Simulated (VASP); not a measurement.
# Ba4Er (C2/m) in VASP: single point with PBE

Aim: the single point of Ba4Er with PBE.

Everything below comes from runs of VASP 6.6.1. Logs are shortened: lines on timing, memory, paths and dates and some standing lists are left out, and cuts for length are marked.

### Step 1. The cell of the first run

It takes space group C2/m (No. 12, monoclinic). The conventional cell has a = 15.326 Å, b = 4.512 Å, c = 10.839 Å, α = 90.00°, β = 133.59°, γ = 90.00°. Ba (site symmetry m) has 3 Er at 3.89 to 5.27 Å and 11 Ba at 4.35 to 5.12 Å within 5.3 Å. Ba (site symmetry m) has 3 Er at 3.87 to 5.10 Å and 10 Ba at 4.27 to 4.51 Å within 5.2 Å. Er (site symmetry 2/m) has 12 Ba at 3.87 to 5.27 Å and 2 Er at 4.51 Å within 5.3 Å.

### Step 2. Single point, PBE

Contents of INCAR:

```
  PREC = Accurate
  ENCUT = 500
  EDIFF = 1E-6
  ISMEAR = 0
  SIGMA = 0.1
  LREAL = F
  LASPH = T
  NELM = 200
  ALGO = Normal
  ISIF = 2
  LWAVE = F
  LCHARG = F
  GGA = PE
  NBANDS = 32
  GGA_COMPAT = F
  LMAXMIX = 6
```

Contents of KPOINTS:

```
regular mesh
0
Gamma
  4 4 2
```

Contents of POSCAR:

```
Ba4Er
1.0
    7.6631847703     -2.2558726796      0.0000000000
    7.6631847703      2.2558726796      0.0000000000
   -7.4731702672      0.0000000000      7.8502439280
Ba Er
4 1
Direct
    0.0827776292      0.0827776292      0.3604332681
    0.9172223708      0.9172223708      0.6395667319
    0.2726842812      0.2726842812      0.1877908675
    0.7273157188      0.7273157188      0.8122091325
    0.5000000000      0.5000000000      0.0000000000
```

Potentials or basis: VASP PAW PBE potentials, release 64 (Ba_sv, Er_3), 4f in core.

On the command line:

```
> cat potpaw_PBE.64/Ba_sv/POTCAR potpaw_PBE.64/Er_3/POTCAR > POTCAR
> mpirun -np 1 vasp_std > vasp.out
```

OUTCAR:

```text
PREC = Accurate
   ENCUT = 500
   EDIFF = 1E-6
   ISMEAR = 0
   LREAL = F
   LASPH = T
   NELM = 200
   ISIF = 2
   GGA = PE

 ion  position               nearest neighbor table
   1  0.083  0.083  0.360-   5 3.89   5 3.89   3 4.35   3 4.35   4 4.36   4 4.36   2 4.37   2 4.37
                             3 4.41   4 4.51
   2  0.917  0.917  0.640-   5 3.89   5 3.89   4 4.35   4 4.35   3 4.36   3 4.36   1 4.37   1 4.37
                             4 4.41   3 4.51
   3  0.273  0.273  0.188-   5 3.87   5 3.87   4 4.27   4 4.27   1 4.35   1 4.35   2 4.36   2 4.36
                             1 4.41   2 4.51
   4  0.727  0.727  0.812-   5 3.87   5 3.87   3 4.27   3 4.27   2 4.35   2 4.35   1 4.36   1 4.36
                             2 4.41   1 4.51
   5  0.500  0.500  0.000-   3 3.87   3 3.87   4 3.87   4 3.87   2 3.89   1 3.89   2 3.89   1 3.89

  LATTYP: Found a base centered monoclinic cell.
 ALAT       =    15.3263695406
 B/A-ratio  =     0.2943779574
 C/A-ratio  =     0.7071844479
 COS(beta)  =    -0.6894977974

  Lattice vectors:

 A1 = (   7.6631847703,  -2.2558726796,   0.0000000000)
 A2 = (   7.6631847703,   2.2558726796,   0.0000000000)
 A3 = (  -7.4731702672,   0.0000000000,   7.8502439280)

Analysis of symmetry for initial positions (statically):
=====================================================================
 Subroutine PRICEL returns:
 Original cell was already a primitive cell.

 Routine SETGRP: Setting up the symmetry group for a
 base centered monoclinic supercell.

 Subroutine GETGRP returns: Found  4 space group operations
 (whereof  4 operations were pure point group operations)
 out of a pool of  4 trial point group operations.

The static configuration has the point symmetry C_2h.

Analysis of symmetry for dynamics (positions and initial velocities):
=====================================================================
 Subroutine PRICEL returns:
 Original cell was already a primitive cell.

 Routine SETGRP: Setting up the symmetry group for a
 base centered monoclinic supercell.

 Subroutine GETGRP returns: Found  4 space group operations
 (whereof  4 operations were pure point group operations)
 out of a pool of  4 trial point group operations.

The dynamic configuration has the point symmetry C_2h.

 Subroutine INISYM returns: Found  4 space group operations
 (whereof  4 operations are pure point group operations),
 and found     1 'primitive' translations

----------------------------------------------------------------------------------------

                                     Primitive cell

  volume of cell :     271.4170

  direct lattice vectors                    reciprocal lattice vectors
     7.663184770 -2.255872680  0.000000000     0.065247024 -0.221643714  0.062112990
     7.663184770  2.255872680  0.000000000     0.065247024  0.221643714  0.062112990
    -7.473170267  0.000000000  7.850243928     0.000000000  0.000000000  0.127384577

  length of vectors
     7.988326631  7.988326631 10.838570181     0.239251194  0.239251194  0.127384577

  position of ions in fractional coordinates (direct lattice)
     0.082777629  0.082777629  0.360433268
     0.917222371  0.917222371  0.639566732
     0.272684281  0.272684281  0.187790867
     0.727315719  0.727315719  0.812209133
     0.500000000  0.500000000  0.000000000

  ion indices of the primitive-cell ions
   primitive index   ion index
                 1           1
                 2           2
                 3           3
                 4           4
                 5           5

----------------------------------------------------------------------------------------

 KPOINTS: regular mesh

Automatic generation of k-mesh.
 Grid dimensions read from file:
 generate k-points for:    4    4    2

 Generating k-lattice:

  Cartesian coordinates                     Fractional coordinates (reciprocal lattice)
     0.016311756 -0.055410929  0.015528247     0.250000000  0.000000000  0.000000000
     0.016311756  0.055410929  0.015528247     0.000000000  0.250000000  0.000000000
     0.000000000  0.000000000  0.063692288     0.000000000  0.000000000  0.500000000

  Length of vectors
     0.059812798  0.059812798  0.063692288

  Shift w.r.t. Gamma in fractional coordinates (k-lattice)
     0.000000000  0.000000000  0.000000000

 Subroutine IBZKPT returns following result:
 ===========================================

 Found     14 irreducible k-points:

 Following reciprocal coordinates:
            Coordinates               Weight
  0.000000  0.000000  0.000000      1.000000
  0.250000  0.000000  0.000000      4.000000
  0.500000  0.000000  0.000000      2.000000
  0.250000  0.250000  0.000000      2.000000
  0.500000  0.250000  0.000000      4.000000
 -0.250000  0.250000  0.000000      2.000000
  0.500000  0.500000  0.000000      1.000000
  0.000000  0.000000  0.500000      1.000000
  0.250000  0.000000  0.500000      4.000000
  0.500000  0.000000  0.500000      2.000000
  0.250000  0.250000  0.500000      2.000000
  0.500000  0.250000  0.500000      4.000000
 -0.250000  0.250000  0.500000      2.000000
  0.500000  0.500000  0.500000      1.000000
   k-points           NKPTS =     14   k-points in BZ     NKDIM =     14   number of bands    NBANDS=     32
   number of dos      NEDOS =    301   number of ions     NIONS =      5
   total plane-waves  NPLWV = 288000
   dimension x,y,z NGX =    60 NGY =   60 NGZ =   80
   dimension x,y,z NGXF=   120 NGYF=  120 NGZF=  160
   ions per type =               4   1
   NGX,Y,Z   is equivalent  to a cutoff of  12.49, 12.49, 12.27 a.u.
   NGXF,Y,Z  is equivalent  to a cutoff of  24.97, 24.97, 24.54 a.u.
 SYSTEM =  unknown system
   PREC   = accura    normal or accurate (medium, high low for compatibility)
   ISTART =      0    job   : 0-new  1-cont  2-samecut
   ICHARG =      2    charge: 1-file 2-atom 10-const
   ISPIN  =      1    spin polarized calculation?
   LNONCOLLINEAR =      F non collinear calculations
   LSORBIT =      F    spin-orbit coupling
   LASPH  =      T    aspherical Exc in radial PAW
   ENCUT  =  500.0 eV  36.75 Ry    6.06 a.u.  14.56 14.56 19.76*2*pi/ulx,y,z
   NELM   =    200;   NELMIN=  2; NELMDL= -5     # of ELM steps
   EDIFF  = 0.1E-05   stopping-criterion for ELM
   LREAL  =      F    real-space projection
   EDIFFG = 0.1E-04   stopping-criterion for IOM
   NSW    =      0    number of steps for IOM
   IBRION =     -1    ionic relax: 0-MD 1-quasi-New 2-CG
   NFREE  =      0    steps in history (QN), initial steepest desc. (CG)
   ISIF   =      2    stress and relaxation
   ISYM   =      2    0-nonsym 1-usesym 2-fastsym
   POTIM  = 0.5000    time-step for ionic-motion
   TEBEG  =    0.0;   TEEND  =   0.0 temperature during run
   PSTRESS=    0.0 pullay stress
   NELECT =      49.0000    total number of electrons
   NUPDOWN=      -1.0000    fix difference up-down
   EMIN   =  10.00;   EMAX   =-10.00  energy-range for DOS
   EFERMI =   0.00;   METHOD = LEGACY
   ISMEAR =     0;   SIGMA  =   0.10  broadening in eV -4-tet -1-fermi 0-gaus
   EFERMI_NEDOS =   21; number of points for ismear=-14 and -15
   IALGO  =     38    algorithm
   IMIX   =      4    mixing-type and parameters
     AMIX     =   0.40;   BMIX     =  1.00
     AMIX_MAG =   1.60;   BMIX_MAG =  1.00
  volume/ion in A,a.u.               =      54.28       366.32
  Fermi-wavevector in a.u.,A,eV,Ry     =   0.925254  1.748477 11.647890  0.856096
  Thomas-Fermi vector in A             =   2.051089
   LORBIT       =      0    0 simple, 1 ext, 2 COOP (PROOUT), +10 PAW based schemes
   GGA     = PE    functional components
   LHFCALC =     F    Hartree Fock is set to
   AEXX    =    0.0000 exact exchange contribution
   IVDW    =     0    specifies the selected vdW correction
   LEPSILON=     F    determine dielectric tensor
   LRPA    =     F    only Hartree local field effects (RPA)
 non-spin polarized calculation
 Gauss-broadening in eV      SIGMA  =   0.10
  energy-cutoff  :      500.00
  volume of cell :      271.42
 maximum number of plane-waves:      6930
 NGX is ok and might be reduce to    60

 number of electron      49.0000000 magnetization

 Free energy of the ion-electron system (eV)
  ---------------------------------------------------
  ext. energy  EPLUGINS =         0.00000000
  ---------------------------------------------------
  free energy    TOTEN  =       -11.35237976 eV

  energy without entropy =      -11.32097894  energy(sigma->0) =      -11.33667935

 E-fermi :   1.9517     XC(G=0):  -7.8472

 val. band max:        1.9350781841   @ k =   0.5000   0.2500   0.5000
 cond. band min:       1.9537373676   @ k =   0.5000   0.0000   0.5000
 fundamental gap:      0.0186591836
 Fermi energy:         1.9517293837

 k-point     1 :       0.0000    0.0000    0.0000
  band No.  band energies     occupation
      1     -26.7060      2.00000
      2     -26.6734      2.00000
      3     -26.6460      2.00000
      4     -26.6371      2.00000
      5     -23.9151      2.00000
      6     -23.9000      2.00000
[... 24 lines left out ...]
     31       3.1744      0.00000
     32       3.5654      0.00000

 k-point     2 :       0.2500    0.0000    0.0000
  band No.  band energies     occupation
      1     -26.6912      2.00000
      2     -26.6706      2.00000
      3     -26.6420      2.00000
      4     -26.6340      2.00000
      5     -23.9148      2.00000
      6     -23.8997      2.00000
[... 24 lines left out ...]
     31       2.8142      0.00000
     32       2.9177      0.00000
[... 383 lines left out ...]
     31       3.0016      0.00000
     32       3.1031      0.00000

 k-point    14 :       0.5000    0.5000    0.5000
  band No.  band energies     occupation
      1     -26.6913      2.00000
      2     -26.6868      2.00000
      3     -26.6489      2.00000
      4     -26.6356      2.00000
      5     -23.9151      2.00000
      6     -23.8999      2.00000
[... 24 lines left out ...]
     31       3.3292      0.00000
     32       3.6305      0.00000

------------------------ aborting loop because EDIFF is reached ----------------------------------------

  FORCE on cell =-STRESS in cart. coord.  units (eV):
  Direction    XX          YY          ZZ          XY          YZ          ZX
  --------------------------------------------------------------------------------------
  -------------------------------------------------------------------------------------
  Total        0.1170233      0.0549205      0.1596526      0.0000000      0.0000000     -0.1854568
  in kB        0.6907898      0.3241963      0.9424310      0.0000000      0.0000000     -1.0947533
  external PRESSURE =       0.6524724 kB  Pullay stress =       0.0000000 kB

 VOLUME and BASIS-vectors are now :
 -----------------------------------------------------------------------------
  energy-cutoff  :      500.00
  volume of cell :      271.42
      direct lattice vectors                 reciprocal lattice vectors
     7.663184770 -2.255872680  0.000000000     0.065247024 -0.221643714  0.062112990
     7.663184770  2.255872680  0.000000000     0.065247024  0.221643714  0.062112990
    -7.473170267  0.000000000  7.850243928     0.000000000  0.000000000  0.127384577

 POSITION                                       TOTAL-FORCE (eV/Angst)
 -----------------------------------------------------------------------------------
     -1.42490      0.00000      2.82949        -0.003729     -0.000000      0.012871
      9.27810      0.00000      5.02075         0.003729     -0.000000     -0.012871
      2.77587      0.00000      1.47420         0.028801     -0.000000      0.017427
      5.07733      0.00000      6.37604        -0.028801     -0.000000     -0.017427
      7.66318      0.00000      0.00000         0.000000      0.000000      0.000000
 -----------------------------------------------------------------------------------
    total drift:                               -0.000000     -0.000000      0.000000

  FREE ENERGIE OF THE ION-ELECTRON SYSTEM (eV)
  ---------------------------------------------------
  free  energy   TOTEN  =       -11.3523797639 eV

  energy  without entropy=      -11.3209789382  energy(sigma->0) =      -11.33667935
```

Wall time 3.1 min (1 thread of AMD EPYC 9R45 (Zen 5), shared host); peak memory 0.56 GiB.

Results:

| Property | Result |
| --- | --- |
| Free energy | -11.3524 eV |
| Pressure | 0.1 GPa |
| Largest force | 0.034 eV/Å |
| Band gap on the k mesh | zero (an odd number of electrons rules out a gap without spin polarisation) |

Forces in eV/Å, atoms in the order of the input:
```
Ba  -0.004  0.000  0.013
Ba   0.004  0.000 -0.013
Ba   0.029  0.000  0.017
Ba  -0.029  0.000 -0.017
Er   0.000  0.000  0.000
```

Stress tensor (GPa, compression positive):
```
 0.07  0.00 -0.11
 0.00  0.03  0.00
-0.11  0.00  0.09
```

Caveat: the k points lie up to 0.38 Å⁻¹ apart, too coarse for converged energies and pressures of a metal; spin-orbit coupling is left out, which moves the levels of the heavy elements; the 4f electrons are frozen in the core, so they carry no moment and show no levels.
